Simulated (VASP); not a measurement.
# Na4TlP2 (P1) in VASP: single point with LDA

Aim: the single point of Na4TlP2 with LDA.

Program: VASP 6.6.1. These are calculated values, not measurements. Logs are shortened: lines on timing, memory, paths and dates and some standing lists are left out, and cuts for length are marked.

**1. The cell of the first run**

The typed cell holds 7 atoms: a = 4.944 Å, b = 4.945 Å, c = 8.850 Å, α = 106.22°, β = 90.01°, γ = 120.01°.

**2. Single point, LDA**

POSCAR

```
Na4TlP2
1.0
    4.9435920700     -0.0007437400     -0.0008474500
   -2.4724395200      4.2826492400      0.0000809900
   -0.0010054800     -2.8555189400      8.3766887900
Na Tl P
4 1 2
Direct
    0.2202860000      0.4501130000      0.6197330000
    0.7690030000      0.6296130000      0.4076300000
    0.3596470000      0.7991800000      0.2320080000
    0.5676590000      0.0955260000      0.7887420000
    0.9485850000      0.0044690000      0.9870570000
    0.1167770000      0.2444310000      0.2967320000
    0.8793840000      0.8160120000      0.7536010000
```

INCAR.step1

```
ALGO     = Normal         # electronic algorithm
EDIFF    = 1E-6           # SCF threshold, eV
ENCUT    = 400            # plane-wave cutoff, eV
GGA_COMPAT= F            
ISIF     = 2              # what is computed and relaxed
ISMEAR   = -1             # smearing method
LASPH    = T              # aspherical terms in the spheres
LCHARG   = T              # write CHGCAR
LORBIT   = 11             # projections on sites
LREAL    = F              # projectors in reciprocal space
LWAVE    = F              # write WAVECAR
NBANDS   = 34             # bands
NEDOS    = 2001           # points of the DOS
NELM     = 120            # most SCF steps
PREC     = Accurate       # precision mode
SIGMA    = 0.1            # smearing width, eV
```

KPOINTS.step1

```
Automatic mesh
0
Gamma
  4 5 2
  0.5 0.5 0
```

INCAR.step2

```
ALGO     = Normal         # electronic algorithm
EDIFF    = 1E-6           # SCF threshold, eV
ENCUT    = 400            # plane-wave cutoff, eV
GGA_COMPAT= F            
ICHARG   = 11             # starting density
ISIF     = 2              # what is computed and relaxed
ISMEAR   = -5             # smearing method
LASPH    = T              # aspherical terms in the spheres
LCHARG   = F              # write CHGCAR
LORBIT   = 10             # projections on sites
LREAL    = F              # projectors in reciprocal space
LWAVE    = F              # write WAVECAR
NBANDS   = 34             # bands
NEDOS    = 2001           # points of the DOS
NELM     = 120            # most SCF steps
PREC     = Accurate       # precision mode
SIGMA    = 0.1            # smearing width, eV
```

KPOINTS.step2

```
k-points
0
Gamma
  6 8 3
```

Potentials or basis: VASP PAW LDA potentials, release 64 (Na_pv, Tl_d, P).

Started as:

```bash
$ cat potpaw_LDA.64/Na_pv/POTCAR potpaw_LDA.64/Tl_d/POTCAR potpaw_LDA.64/P/POTCAR > POTCAR
$ cp INCAR.step1 INCAR
$ cp KPOINTS.step1 KPOINTS
$ mpirun -np 1 vasp_std > vasp.out
$ cp INCAR.step2 INCAR
$ cp KPOINTS.step2 KPOINTS
$ mpirun -np 1 vasp_std > vasp.out
```

OUTCAR:

```text
EDIFF = 1E-6
   ENCUT = 400
   ICHARG = 11
   ISIF = 2
   ISMEAR = -5
   LASPH = T
   LORBIT = 10
   LREAL = F
   NELM = 120
   PREC = Accurate

 ion  position               nearest neighbor table
   1  0.220  0.450  0.620-   4 2.69   6 2.71   7 2.86
   2  0.769  0.630  0.408-   6 2.79
   3  0.360  0.799  0.232-   6 2.62   5 3.39
   4  0.568  0.096  0.789-   7 2.50   1 2.69   5 2.85   5 3.42
   5  0.949  0.004  0.987-   7 1.96   6 2.61   4 2.85   3 3.39   4 3.42
   6  0.117  0.244  0.297-   5 2.61   3 2.62   1 2.71   2 2.79
   7  0.879  0.816  0.754-   5 1.96   4 2.50   1 2.86

  LATTYP: Found a base centered monoclinic cell.
 ALAT       =    36.4229537366
 B/A-ratio  =     0.1357688571
 C/A-ratio  =     0.2783448295
 COS(beta)  =    -0.9809575391

  Lattice vectors:

 A1 = (   4.9456030300,   5.7102941400, -16.7542250300)
 A2 = (   7.4180425500,   1.4276449000, -16.7543060200)
 A3 = (  -4.9445975500,  -2.8547752000,   8.3775362400)

Analysis of symmetry for initial positions (statically):
=====================================================================
 Subroutine PRICEL returns:
 Original cell was already a primitive cell.

 Routine SETGRP: Setting up the symmetry group for a
 base centered monoclinic supercell.

 Subroutine GETGRP returns: Found  1 space group operations
 (whereof  1 operations were pure point group operations)
 out of a pool of  4 trial point group operations.

The static configuration has the point symmetry C_1 .

Analysis of symmetry for dynamics (positions and initial velocities):
=====================================================================
 Subroutine PRICEL returns:
 Original cell was already a primitive cell.

 Routine SETGRP: Setting up the symmetry group for a
 base centered monoclinic supercell.

 Subroutine GETGRP returns: Found  1 space group operations
 (whereof  1 operations were pure point group operations)
 out of a pool of  4 trial point group operations.

The dynamic configuration has the point symmetry C_1 .

 Subroutine INISYM returns: Found  1 space group operations
 (whereof  1 operations are pure point group operations),
 and found     1 'primitive' translations

----------------------------------------------------------------------------------------

                                     Primitive cell

  volume of cell :     177.3283

  direct lattice vectors                    reciprocal lattice vectors
     4.943592070 -0.000743740 -0.000847450     0.202306463  0.116793891  0.039838006
    -2.472439520  4.282649240  0.000080990     0.000048780  0.233526983  0.079606726
    -0.001005480 -2.855518940  8.376688790     0.000020466  0.000009558  0.119382173

  length of vectors
     4.943592199  4.945102800  8.850022854     0.236972118  0.246722689  0.119382176

  position of ions in fractional coordinates (direct lattice)
     0.220286000  0.450113000  0.619733000
     0.769003000  0.629613000  0.407630000
     0.359647000  0.799180000  0.232008000
     0.567659000  0.095526000  0.788742000
     0.948585000  0.004469000  0.987057000
     0.116777000  0.244431000  0.296732000
     0.879384000  0.816012000  0.753601000

  ion indices of the primitive-cell ions
   primitive index   ion index
                 1           1
                 2           2
                 3           3
                 4           4
                 5           5
                 6           6
                 7           7

----------------------------------------------------------------------------------------

 KPOINTS: k-points

Automatic generation of k-mesh.
 Grid dimensions read from file:
 generate k-points for:    6    8    3

 Generating k-lattice:

  Cartesian coordinates                     Fractional coordinates (reciprocal lattice)
     0.033717744  0.019465648  0.006639668     0.166666667  0.000000000 -0.000000000
     0.000006097  0.029190873  0.009950841     0.000000000  0.125000000  0.000000000
     0.000006822  0.000003186  0.039794058     0.000000000 -0.000000000  0.333333333

  Length of vectors
     0.039495353  0.030840336  0.039794059

  Shift w.r.t. Gamma in fractional coordinates (k-lattice)
     0.000000000  0.000000000  0.000000000

 TETIRR: Found    432 inequivalent tetrahedra from      864

 Subroutine IBZKPT returns following result:
 ===========================================

 Found     74 irreducible k-points:

 Following reciprocal coordinates:
            Coordinates               Weight
  0.000000  0.000000  0.000000      1.000000
  0.166667  0.000000  0.000000      2.000000
  0.333333 -0.000000  0.000000      2.000000
  0.500000  0.000000 -0.000000      1.000000
 -0.000000  0.125000 -0.000000      2.000000
  0.166667  0.125000  0.000000      2.000000
[... 16 lines left out ...]
 -0.000000  0.500000 -0.000000      1.000000
  0.166667  0.500000 -0.000000      2.000000
 [... further k-points ...]
   k-points           NKPTS =     74   k-points in BZ     NKDIM =     74   number of bands    NBANDS=     34
   number of dos      NEDOS =   2001   number of ions     NIONS =      7
   total plane-waves  NPLWV =  61440
   dimension x,y,z NGX =    32 NGY =   32 NGZ =   60
   dimension x,y,z NGXF=    64 NGYF=   64 NGZF=  120
   ions per type =               4   1   2
   NGX,Y,Z   is equivalent  to a cutoff of  10.76, 10.76, 11.27 a.u.
   NGXF,Y,Z  is equivalent  to a cutoff of  21.52, 21.52, 22.54 a.u.
 SYSTEM =  unknown system
   PREC   = accura    normal or accurate (medium, high low for compatibility)
   ISTART =      0    job   : 0-new  1-cont  2-samecut
   ICHARG =     11    charge: 1-file 2-atom 10-const
   ISPIN  =      1    spin polarized calculation?
   LNONCOLLINEAR =      F non collinear calculations
   LSORBIT =      F    spin-orbit coupling
   LASPH  =      T    aspherical Exc in radial PAW
   ENCUT  =  400.0 eV  29.40 Ry    5.42 a.u.   8.06  8.06 14.43*2*pi/ulx,y,z
   NELM   =    120;   NELMIN=  2; NELMDL=  0     # of ELM steps
   EDIFF  = 0.1E-05   stopping-criterion for ELM
   LREAL  =      F    real-space projection
   EDIFFG = 0.1E-04   stopping-criterion for IOM
   NSW    =      0    number of steps for IOM
   IBRION =     -1    ionic relax: 0-MD 1-quasi-New 2-CG
   NFREE  =      0    steps in history (QN), initial steepest desc. (CG)
   ISIF   =      2    stress and relaxation
   ISYM   =      2    0-nonsym 1-usesym 2-fastsym
   POTIM  = 0.5000    time-step for ionic-motion
   TEBEG  =    0.0;   TEEND  =   0.0 temperature during run
   PSTRESS=    0.0 pullay stress
   NELECT =      51.0000    total number of electrons
   NUPDOWN=      -1.0000    fix difference up-down
   EMIN   =  10.00;   EMAX   =-10.00  energy-range for DOS
   EFERMI =   0.00;   METHOD = LEGACY
   ISMEAR =    -5;   SIGMA  =   0.10  broadening in eV -4-tet -1-fermi 0-gaus
   EFERMI_NEDOS =   21; number of points for ismear=-14 and -15
   IALGO  =     38    algorithm
   IMIX   =      4    mixing-type and parameters
     AMIX     =   0.40;   BMIX     =  1.00
     AMIX_MAG =   1.60;   BMIX_MAG =  1.00
  volume/ion in A,a.u.               =      25.33       170.95
  Fermi-wavevector in a.u.,A,eV,Ry     =   1.080618  2.042072 15.888006  1.167736
  Thomas-Fermi vector in A             =   2.216614
   LORBIT       =     10    0 simple, 1 ext, 2 COOP (PROOUT), +10 PAW based schemes
   GGA     = CA    functional components
   LHFCALC =     F    Hartree Fock is set to
   AEXX    =    0.0000 exact exchange contribution
   IVDW    =     0    specifies the selected vdW correction
   LEPSILON=     F    determine dielectric tensor
   LRPA    =     F    only Hartree local field effects (RPA)
 non-spin polarized calculation
 Fermi weights with tetrahedron method with Bloechl corrections
  energy-cutoff  :      400.00
  volume of cell :      177.33
 maximum number of plane-waves:      3239

 number of electron      50.9999990 magnetization

 Free energy of the ion-electron system (eV)
  ---------------------------------------------------
  ext. energy  EPLUGINS =         0.00000000
  ---------------------------------------------------
  free energy    TOTEN  =       -19.42965607 eV

  energy without entropy =      -19.42965607  energy(sigma->0) =      -19.42965607

 E-fermi :   3.1155     XC(G=0):  -8.4368

 val. band max:        3.1239861741   @ k =   0.5000  -0.2500   0.3333
 cond. band min:       3.1570894014   @ k =  -0.3333   0.2500   0.3333
 fundamental gap:      0.0331032274
 Fermi energy:         3.1155218815

 k-point     1 :       0.0000    0.0000    0.0000
  band No.  band energies     occupation
      1     -22.2383      2.00000
      2     -22.1731      2.00000
      3     -22.1362      2.00000
      4     -22.0356      2.00000
      5     -22.0175      2.00000
      6     -22.0046      2.00000
[... 26 lines left out ...]
     33       6.7982      0.00000
     34       7.2967      0.00000

 k-point     2 :       0.1667    0.0000    0.0000
  band No.  band energies     occupation
      1     -22.2386      2.00000
      2     -22.1733      2.00000
      3     -22.1382      2.00000
      4     -22.0348      2.00000
      5     -22.0171      2.00000
      6     -22.0050      2.00000
[... 26 lines left out ...]
     33       7.0422      0.00000
     34       7.2803      0.00000
[... 775 lines left out ...]
     33       8.2237      0.00000
     34       8.2358      0.00000

 k-point    24 :       0.1667    0.5000   -0.0000
  band No.  band energies     occupation
      1     -22.2410      2.00000
      2     -22.1763      2.00000
      3     -22.1405      2.00000
      4     -22.0335      2.00000
      5     -22.0173      2.00000
      6     -22.0022      2.00000
[... 26 lines left out ...]
     33       7.6693      0.00000
     34       7.9232      0.00000

 [... further k-points ...]

------------------------ aborting loop because EDIFF is reached ----------------------------------------

  FORCE on cell =-STRESS in cart. coord.  units (eV):
  Direction    XX          YY          ZZ          XY          YZ          ZX
  --------------------------------------------------------------------------------------
  -------------------------------------------------------------------------------------
  Total        0.8145206     -0.0153120     21.0569609     -0.9207219      1.6974647     -1.2478326
  in kB        7.3592699     -0.1383451    190.2516109     -8.3188088     15.3367521    -11.2742844
  external PRESSURE =      65.8241786 kB  Pullay stress =       0.0000000 kB

 VOLUME and BASIS-vectors are now :
 -----------------------------------------------------------------------------
  energy-cutoff  :      400.00
  volume of cell :      177.33
      direct lattice vectors                 reciprocal lattice vectors
     4.943592070 -0.000743740 -0.000847450     0.202306463  0.116793891  0.039838006
    -2.472439520  4.282649240  0.000080990     0.000048780  0.233526983  0.079606726
    -0.001005480 -2.855518940  8.376688790     0.000020466  0.000009558  0.119382173

 POSITION                                       TOTAL-FORCE (eV/Angst)
 -----------------------------------------------------------------------------------
     -0.02450      0.15785      5.19116        -0.200490     -0.617741     -0.023383
      2.24455      1.53184      3.41399         0.350078      0.041309     -0.225620
     -0.19821      2.75984      1.94322         0.039174      0.759461     -0.181545
      2.56930     -1.84359      6.60657        -1.319584      1.233885      0.139955
      4.67738     -2.80013      8.26747        -0.181710      0.635543     13.122700
     -0.02734      0.19940      2.48555        -0.418807     -0.802037     -0.813241
      2.32902      1.34212      6.31200         1.731338     -1.250420    -12.018867
 -----------------------------------------------------------------------------------
    total drift:                               -0.002315      0.003382     -0.003020

  FREE ENERGIE OF THE ION-ELECTRON SYSTEM (eV)
  ---------------------------------------------------
  free  energy   TOTEN  =       -19.4296560678 eV

  energy  without entropy=      -19.4296560678  energy(sigma->0) =      -19.42965607

 total charge

# of ion       s       p       d       tot
------------------------------------------
    1        0.086   5.986   0.000   6.071
    2        0.081   5.985   0.000   6.066
    3        0.082   5.991   0.000   6.073
    4        0.089   6.005   0.000   6.094
    5        1.134   0.885   9.671  11.691
    6        1.052   1.425   0.000   2.477
    7        1.063   1.594   0.000   2.657
--------------------------------------------------
tot          3.586  27.872   9.671  41.129
```

Wall time 4.5 min (1 thread of Intel Xeon 8481C, shared host); peak memory 0.36 GiB.

What came out:

```yaml
Valence_electrons_inside_the_program's_atomic_spheres: Na 6.07, 6.09 (each value once); Tl 11.69; P 2.48, 2.66
```

Levels at points of the mesh, in eV from the Fermi level:
```tsv
k point	band 22	band 23	band 24	band 25	band 26	band 27	band 28	band 29	band 30	band 31
(0.00, 0.00, 0.00)	-2.72	-2.56	-1.39	-1.35	-0.78	1.27	1.86	2.34	2.59	2.99
(0.50, 0.00, 0.00)	-3.20	-2.88	-2.67	-1.72	-0.35	0.82	1.57	2.13	2.21	3.40
(0.00, 0.50, 0.00)	-3.38	-3.09	-3.01	-1.47	0.21	0.98	1.46	1.78	2.45	2.49
(0.50, 0.50, 0.00)	-2.97	-2.85	-2.69	-1.70	-0.51	0.67	1.56	1.93	2.40	3.27
```

Caveat: the k points lie up to 0.38 Å⁻¹ apart; spin-orbit coupling is left out, which moves the levels of the heavy elements.
